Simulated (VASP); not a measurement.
# ZnO (P6_3mc) in VASP: single point with r2SCAN

Aim: the single point of ZnO with r2SCAN.

Program: VASP 6.6.1. These are calculated values, not measurements. Logs are shortened: lines on timing, memory, paths and dates and some standing lists are left out, and cuts for length are marked.

## 1. The cell of the first run

It takes space group P6_3mc (No. 186, hexagonal). Conventional cell: a = 3.235 Å, b = 3.235 Å, c = 5.211 Å, α = 90.00°, β = 90.00°, γ = 120.00°. Zn (site symmetry 3m) has 4 O at 1.97 to 1.98 Å within 2.6 Å. Within 2.6 Å of O (site symmetry 3m) lie 4 Zn at 1.97 to 1.98 Å.

## 2. Single point, r2SCAN

Input file POSCAR:

```
ZnO
1.0
    3.2352912514      0.0000000000      0.0000000000
   -1.6176456257      2.8018444124      0.0000000000
    0.0000000000      0.0000000000      5.2114266958
Zn O
2 2
Direct
    0.3333333333      0.6666666667     -0.0023128493
    0.6666666667      0.3333333333      0.4976871507
    0.3333333333      0.6666666667      0.3773128493
    0.6666666667      0.3333333333      0.8773128493
```

Input file INCAR.step1:

```
SYSTEM = ZnO
ALGO = Normal
EDIFF = 1E-5
ENCUT = 1480
GGA = PE
GGA_COMPAT = .FALSE.
ISMEAR = 0
LASPH = .TRUE.
LCHARG = .FALSE.
LREAL = .FALSE.
LWAVE = .TRUE.
NBANDS = 26
NELM = 120
PREC = Accurate
SIGMA = 0.1
```

Input file INCAR.step2:

```
SYSTEM = ZnO
ALGO = Normal
EDIFF = 1E-6
ENCUT = 1480
GGA_COMPAT = .FALSE.
ISIF = 2
ISMEAR = 0
ISTART = 1
LASPH = .TRUE.
LCHARG = .FALSE.
LMIXTAU = .TRUE.
LREAL = .FALSE.
LWAVE = .FALSE.
METAGGA = R2SCAN
NBANDS = 26
NELM = 120
PREC = Accurate
SIGMA = 0.1
```

Input file KPOINTS:

```
k-points
0
G
  6 6 4
  0 0 0
```

Potentials or basis: VASP PAW PBE potentials, release 64 (Zn, O_h).

Launch:

```sh
> cat potpaw_PBE.64/Zn/POTCAR potpaw_PBE.64/O_h/POTCAR > POTCAR
> cp INCAR.step1 INCAR
> mpirun -np 1 vasp_std > vasp.out
> cp INCAR.step2 INCAR
> mpirun -np 1 vasp_std > vasp.out
```

OUTCAR:

```text
SYSTEM = ZnO
   EDIFF = 1E-6
   ENCUT = 1480
   ISIF = 2
   ISMEAR = 0
   ISTART = 1
   LASPH = .TRUE.
   LREAL = .FALSE.
   METAGGA = R2SCAN
   NELM = 120
   PREC = Accurate

 ion  position               nearest neighbor table
   1  0.333  0.667  0.998-   4 1.97   4 1.97   4 1.97   3 1.98
   2  0.667  0.333  0.498-   3 1.97   3 1.97   3 1.97   4 1.98
   3  0.333  0.667  0.377-   2 1.97   2 1.97   2 1.97   1 1.98
   4  0.667  0.333  0.877-   1 1.97   1 1.97   1 1.97   2 1.98

  LATTYP: Found a hexagonal cell.
 ALAT       =     3.2352912514
 C/A-ratio  =     1.6108060421

  Lattice vectors:

 A1 = (   3.2352912514,   0.0000000000,   0.0000000000)
 A2 = (  -1.6176456257,   2.8018444124,   0.0000000000)
 A3 = (   0.0000000000,   0.0000000000,   5.2114266958)

Analysis of symmetry for initial positions (statically):
=====================================================================
 Subroutine PRICEL returns:
 Original cell was already a primitive cell.

 Routine SETGRP: Setting up the symmetry group for a
 hexagonal supercell.

 Subroutine GETGRP returns: Found 12 space group operations
 (whereof  6 operations were pure point group operations)
 out of a pool of 24 trial point group operations.

The static configuration has the point symmetry C_3v.
 The point group associated with its full space group is C_6v.

Analysis of symmetry for dynamics (positions and initial velocities):
=====================================================================
 Subroutine PRICEL returns:
 Original cell was already a primitive cell.

 Routine SETGRP: Setting up the symmetry group for a
 hexagonal supercell.

 Subroutine GETGRP returns: Found 12 space group operations
 (whereof  6 operations were pure point group operations)
 out of a pool of 24 trial point group operations.

The dynamic configuration has the point symmetry C_3v.
 The point group associated with its full space group is C_6v.

 Subroutine INISYM returns: Found 12 space group operations
 (whereof  6 operations are pure point group operations),
 and found     1 'primitive' translations

----------------------------------------------------------------------------------------

                                     Primitive cell

  volume of cell :      47.2405

  direct lattice vectors                    reciprocal lattice vectors
     3.235291251  0.000000000  0.000000000     0.309091183  0.178453878  0.000000000
    -1.617645626  2.801844412  0.000000000     0.000000000  0.356907755  0.000000000
     0.000000000  0.000000000  5.211426696     0.000000000  0.000000000  0.191886034

  length of vectors
     3.235291251  3.235291251  5.211426696     0.356907755  0.356907755  0.191886034

  position of ions in fractional coordinates (direct lattice)
     0.333333333  0.666666667  0.997687151
     0.666666667  0.333333333  0.497687151
     0.333333333  0.666666667  0.377312849
     0.666666667  0.333333333  0.877312849

  ion indices of the primitive-cell ions
   primitive index   ion index
                 1           1
                 2           2
                 3           3
                 4           4

----------------------------------------------------------------------------------------

 KPOINTS: k-points

Automatic generation of k-mesh.
 Grid dimensions read from file:
 generate k-points for:    6    6    4

 Generating k-lattice:

  Cartesian coordinates                     Fractional coordinates (reciprocal lattice)
     0.051515197  0.029742313  0.000000000     0.166666667  0.000000000  0.000000000
     0.000000000  0.059484626  0.000000000     0.000000000  0.166666667  0.000000000
     0.000000000  0.000000000  0.047971508     0.000000000  0.000000000  0.250000000

  Length of vectors
     0.059484626  0.059484626  0.047971508

  Shift w.r.t. Gamma in fractional coordinates (k-lattice)
     0.000000000  0.000000000  0.000000000

 Subroutine IBZKPT returns following result:
 ===========================================

 Found     21 irreducible k-points:

 Following reciprocal coordinates:
            Coordinates               Weight
  0.000000  0.000000  0.000000      1.000000
  0.166667  0.000000  0.000000      6.000000
  0.333333  0.000000  0.000000      6.000000
  0.500000  0.000000  0.000000      3.000000
  0.166667  0.166667  0.000000      6.000000
  0.333333  0.166667  0.000000     12.000000
[... 13 lines left out ...]
  0.333333  0.166667  0.500000     12.000000
  0.333333  0.333333  0.500000      2.000000
   k-points           NKPTS =     21   k-points in BZ     NKDIM =     21   number of bands    NBANDS=     26
   number of dos      NEDOS =    301   number of ions     NIONS =      4
   total plane-waves  NPLWV = 123480
   dimension x,y,z NGX =    42 NGY =   42 NGZ =   70
   dimension x,y,z NGXF=    84 NGYF=   84 NGZF=  140
   ions per type =               2   2
   NGX,Y,Z   is equivalent  to a cutoff of  21.58, 21.58, 22.33 a.u.
   NGXF,Y,Z  is equivalent  to a cutoff of  43.16, 43.16, 44.66 a.u.
 SYSTEM =  ZnO
   PREC   = accura    normal or accurate (medium, high low for compatibility)
   ISTART =      1    job   : 0-new  1-cont  2-samecut
   ICHARG =      0    charge: 1-file 2-atom 10-const
   ISPIN  =      1    spin polarized calculation?
   LNONCOLLINEAR =      F non collinear calculations
   LSORBIT =      F    spin-orbit coupling
   LASPH  =      T    aspherical Exc in radial PAW
   ENCUT  = 1480.0 eV 108.78 Ry   10.43 a.u.  10.15 10.15 16.35*2*pi/ulx,y,z
   NELM   =    120;   NELMIN=  2; NELMDL=  0     # of ELM steps
   EDIFF  = 0.1E-05   stopping-criterion for ELM
   LREAL  =      F    real-space projection
   EDIFFG = 0.1E-04   stopping-criterion for IOM
   NSW    =      0    number of steps for IOM
   IBRION =     -1    ionic relax: 0-MD 1-quasi-New 2-CG
   NFREE  =      0    steps in history (QN), initial steepest desc. (CG)
   ISIF   =      2    stress and relaxation
   ISYM   =      2    0-nonsym 1-usesym 2-fastsym
   POTIM  = 0.5000    time-step for ionic-motion
   TEBEG  =    0.0;   TEEND  =   0.0 temperature during run
   PSTRESS=    0.0 pullay stress
   NELECT =      36.0000    total number of electrons
   NUPDOWN=      -1.0000    fix difference up-down
   EMIN   =  10.00;   EMAX   =-10.00  energy-range for DOS
   EFERMI =   0.00;   METHOD = LEGACY
   ISMEAR =     0;   SIGMA  =   0.10  broadening in eV -4-tet -1-fermi 0-gaus
   EFERMI_NEDOS =   21; number of points for ismear=-14 and -15
   IALGO  =     38    algorithm
   IMIX   =      4    mixing-type and parameters
     AMIX     =   0.40;   BMIX     =  1.00
     AMIX_MAG =   1.60;   BMIX_MAG =  1.00
  volume/ion in A,a.u.               =      11.81        79.70
  Fermi-wavevector in a.u.,A,eV,Ry     =   1.495332  2.825768 30.422873  2.236018
  Thomas-Fermi vector in A             =   2.607490
   LORBIT       =      0    0 simple, 1 ext, 2 COOP (PROOUT), +10 PAW based schemes
   METAGGA = R2SCAN    functional components
   LHFCALC =     F    Hartree Fock is set to
   AEXX    =    0.0000 exact exchange contribution
   IVDW    =     0    specifies the selected vdW correction
   LEPSILON=     F    determine dielectric tensor
   LRPA    =     F    only Hartree local field effects (RPA)
 non-spin polarized calculation
 Gauss-broadening in eV      SIGMA  =   0.10
  energy-cutoff  :     1480.00
  volume of cell :       47.24
 maximum number of plane-waves:      6136
 NGX is ok and might be reduce to    42

 number of electron      36.0000000 magnetization

 Free energy of the ion-electron system (eV)
  ---------------------------------------------------
  ext. energy  EPLUGINS =         0.00000000
  ---------------------------------------------------
  free energy    TOTEN  =       -36.34664874 eV

  energy without entropy =      -36.34664874  energy(sigma->0) =      -36.34664874

 E-fermi :   1.6906     XC(G=0): -11.7083

 val. band max:        1.2404603178   @ k =   0.0000   0.0000   0.0000
 cond. band min:       2.4769844080   @ k =   0.0000   0.0000   0.0000
 fundamental gap:      1.2365240902
 Fermi energy:         1.6906222232

 k-point     1 :       0.0000    0.0000    0.0000
  band No.  band energies     occupation
      1     -17.9020      2.00000
      2     -17.2065      2.00000
      3      -4.6145      2.00000
      4      -4.6145      2.00000
      5      -4.5587      2.00000
      6      -4.5099      2.00000
[... 18 lines left out ...]
     25      16.3698      0.00000
     26      16.3698      0.00000

 k-point     2 :       0.1667    0.0000    0.0000
  band No.  band energies     occupation
      1     -17.7601      2.00000
      2     -17.1455      2.00000
      3      -4.7585      2.00000
      4      -4.5282      2.00000
      5      -4.4957      2.00000
      6      -4.4206      2.00000
[... 18 lines left out ...]
     25      16.1672      0.00000
     26      16.5580      0.00000

 k-point     3 :       0.3333    0.0000    0.0000
  band No.  band energies     occupation
      1     -17.4423      2.00000
      2     -17.0439      2.00000
      3      -4.9025      2.00000
      4      -4.5457      2.00000
      5      -4.3837      2.00000
      6      -4.1782      2.00000
[... 18 lines left out ...]
     25      15.5182      0.00000
     26      16.2880      0.00000

 k-point     4 :       0.5000    0.0000    0.0000
  band No.  band energies     occupation
      1     -17.2414      2.00000
      2     -17.0274      2.00000
      3      -4.8275      2.00000
      4      -4.6103      2.00000
      5      -4.3330      2.00000
      6      -3.9451      2.00000
[... 18 lines left out ...]
     25      15.2473      0.00000
     26      16.4909      0.00000

 k-point     5 :       0.1667    0.1667    0.0000
  band No.  band energies     occupation
      1     -17.5289      2.00000
      2     -17.0647      2.00000
      3      -4.7930      2.00000
      4      -4.5946      2.00000
      5      -4.3763      2.00000
      6      -4.3164      2.00000
[... 18 lines left out ...]
     25      14.6317      0.00000
     26      17.2798      0.00000

 k-point     6 :       0.3333    0.1667    0.0000
  band No.  band energies     occupation
      1     -17.2486      2.00000
      2     -17.0235      2.00000
      3      -4.7243      2.00000
      4      -4.4673      2.00000
      5      -4.3183      2.00000
      6      -4.0986      2.00000
[... 340 lines left out ...]
 k-point    18 :       0.5000    0.0000    0.5000
  band No.  band energies     occupation
      1     -17.1264      2.00000
      2     -17.1264      2.00000
      3      -4.9965      2.00000
      4      -4.9965      2.00000
      5      -4.0949      2.00000
      6      -4.0949      2.00000
[... 18 lines left out ...]
     25      15.8467      0.00000
     26      15.8467      0.00000

 k-point    19 :       0.1667    0.1667    0.5000
  band No.  band energies     occupation
      1     -17.2951      2.00000
      2     -17.2951      2.00000
      3      -4.9210      2.00000
      4      -4.9210      2.00000
      5      -4.3712      2.00000
      6      -4.3712      2.00000
[... 18 lines left out ...]
     25      15.5525      0.00000
     26      15.5525      0.00000

 k-point    20 :       0.3333    0.1667    0.5000
  band No.  band energies     occupation
      1     -17.1283      2.00000
      2     -17.1283      2.00000
      3      -4.8533      2.00000
      4      -4.8533      2.00000
      5      -4.2342      2.00000
      6      -4.2342      2.00000
[... 18 lines left out ...]
     25      16.2822      0.00000
     26      16.2822      0.00000

 k-point    21 :       0.3333    0.3333    0.5000
  band No.  band energies     occupation
      1     -17.0733      2.00000
      2     -17.0733      2.00000
      3      -4.5938      2.00000
      4      -4.5938      2.00000
      5      -4.3838      2.00000
      6      -4.3838      2.00000
[... 18 lines left out ...]
     25      17.6274      0.00000
     26      17.6274      0.00000

------------------------ aborting loop because EDIFF is reached ----------------------------------------

  FORCE on cell =-STRESS in cart. coord.  units (eV):
  Direction    XX          YY          ZZ          XY          YZ          ZX
  --------------------------------------------------------------------------------------
  -------------------------------------------------------------------------------------
  Total        0.3089674      0.3089674      0.3014771     -0.0000000      0.0000000     -0.0000000
  in kB       10.4787422     10.4787422     10.2247080     -0.0000000      0.0000000     -0.0000000
  external PRESSURE =      10.3940641 kB  Pullay stress =       0.0000000 kB

 VOLUME and BASIS-vectors are now :
 -----------------------------------------------------------------------------
  energy-cutoff  :     1480.00
  volume of cell :       47.24
      direct lattice vectors                 reciprocal lattice vectors
     3.235291251  0.000000000  0.000000000     0.309091183  0.178453878  0.000000000
    -1.617645626  2.801844412  0.000000000     0.000000000  0.356907755  0.000000000
     0.000000000  0.000000000  5.211426696     0.000000000  0.000000000  0.191886034

 POSITION                                       TOTAL-FORCE (eV/Angst)
 -----------------------------------------------------------------------------------
     -0.00000      1.86790      5.19937         0.000000     -0.000000      0.000426
      1.61765      0.93395      2.59366        -0.000000     -0.000000      0.000426
     -0.00000      1.86790      1.96634        -0.000000     -0.000000     -0.000426
      1.61765      0.93395      4.57205         0.000000      0.000000     -0.000426
 -----------------------------------------------------------------------------------
    total drift:                               -0.000000      0.000000     -0.004091

  FREE ENERGIE OF THE ION-ELECTRON SYSTEM (eV)
  ---------------------------------------------------
  free  energy   TOTEN  =       -36.3466487351 eV

  energy  without entropy=      -36.3466487351  energy(sigma->0) =      -36.34664874
```

It took 8.2 min on 1 thread of Intel Xeon Platinum 8259CL at 2.50GHz (Skylake/Cascade Lake), shared host; peak memory 0.44 GiB.

What came out:

* Free energy: -36.3466 eV
* Pressure: 1.0 GPa
* Band gap on the k mesh: 1.24 eV

Caveat: the PAW data sets were made with another functional, which shifts forces and pressure a little.
